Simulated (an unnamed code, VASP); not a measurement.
# Two plane-wave programs on WSe2

The input INCAR:

```
SYSTEM = WSe2
PREC     = Accurate       ! precision mode
ENCUT    = 520            ! plane-wave cutoff, eV
EDIFF    = 1E-6           ! SCF threshold, eV
ISMEAR   = 0              ! smearing method
SIGMA    = 0.05           ! smearing width, eV
LREAL    = .False.        ! projectors in reciprocal space
LASPH    = .True.         ! aspherical terms in the spheres
NELM     = 100            ! most SCF steps
ALGO     = Normal         ! electronic algorithm
ISIF     = 2              ! what is computed and relaxed
LWAVE    = .False.        ! write WAVECAR
LCHARG   = .False.        ! write CHGCAR
GGA      = PS             ! functional
NBANDS   = 35             ! bands
```

Contents of KPOINTS:

```
regular mesh
0
Gamma
  9 9 2
  0 0 0
```

Contents of POSCAR:

```
WSe2
1.0
   -3.2711504052      0.0000000000      0.0000000000
   -1.6355752026     -2.8328993505      0.0000000000
   -1.3084601621      0.0000000000     13.2206689562
W Se
2 4
Direct
    0.0333333333      0.3333333333      0.7500000000
    0.5666666667      0.6666666667      0.2500000000
    0.2839788609      0.3333333333      0.1233861811
    0.4173121942      0.6666666667      0.6233861811
    0.1826878058      0.3333333333      0.3766138189
    0.3160211391      0.6666666667      0.8766138189
```

Input for the unnamed code:

```yaml
crystal:
  lattice:
    - [-3.2711504052, 0.0, 0.0]
    - [-1.6355752026, -2.8328993505, 0.0]
    - [-1.3084601621, 0.0, 13.2206689562]
  atoms:
    - { symbol: W, position: [0.0333333333, 0.3333333333, 0.75] }
    - { symbol: W, position: [0.5666666667, 0.6666666667, 0.25] }
    - { symbol: Se, position: [0.2839788609, 0.3333333333, 0.1233861811] }
    - { symbol: Se, position: [0.4173121942, 0.6666666667, 0.6233861811] }
    - { symbol: Se, position: [0.1826878058, 0.3333333333, 0.3766138189] }
    - { symbol: Se, position: [0.3160211391, 0.6666666667, 0.8766138189] }
basis:
  ecutwfc: 420
kpoints:
  mp_grid: { grid: [9, 9, 2] }
hamiltonian:
  xc: pbesol
scf:
  occupations: { method: gaussian, width: 0.05 }
output:
  forces: true
  stress: true
  eigenvalues: true
```

Alike in both runs: task single point; functional PBEsol; k mesh 9 × 9 × 2; occupations gaussian, width 0.05 eV; no spin polarisation.

|  | VASP | unnamed code |
| --- | --- | --- |
| version | VASP 6.6.1 | unnamed code |
| potentials or method | VASP PAW PBE potentials, release 64 (W_sv, Se) | scalar-relativistic, plane waves, PAW |
| plane-wave cutoff (eV) | 520 | 420 |
| valence electrons in the cell | 52 | 92 |

The unnamed code gave:

```
gap on the k mesh at the Fermi level (eV)                     : 1.11
least direct gap on the mesh (eV)                             : 1.63
pressure (GPa)                                                : 0.4
traceless stress, the component that is largest in VASP (GPa) : 0.50
rms of the force components (eV/Å)                            : 0.054
```

Problem. What did VASP give for the same quantities?

Solution. gap on the k mesh at the Fermi level (eV): 1.10; least direct gap on the mesh (eV): 1.62; pressure (GPa): 0.8; traceless stress, the component that is largest in VASP (GPa): 0.60; rms of the force components (eV/Å): 0.044.

VASP's potentials were made for PBE, not for PBEsol. Atom by atom the forces differ by 0.029 eV/Å (rms over components). With one functional, cell and mesh, what is left measures potentials, basis and numerics. VASP's potentials hold 52 valence electrons a cell and the unnamed code's 92, so a difference there can come from the potentials and not from the codes.

Spin-orbit coupling is off throughout.

Time and hardware:

|  | unnamed code | VASP |
| --- | --- | --- |
| wall time | 13 s | not given |
| run on | 2 threads | 1 core |
| processor | AMD EPYC 7R43 (Zen 3) | Intel Xeon Platinum 8488C (Sapphire Rapids) |
| launch command | `dft run input.yaml --threads 2 --pin off --max-ram 5120MiB --backend cpu --events-out ev --progress --plain --runs-dir out` | `mpirun -np 1 vasp_std > vasp.out` |

Each time is that of a single run on a host shared with other jobs, which can slow it. A run may also have computed things that aren't shown. The unnamed code was a development build.
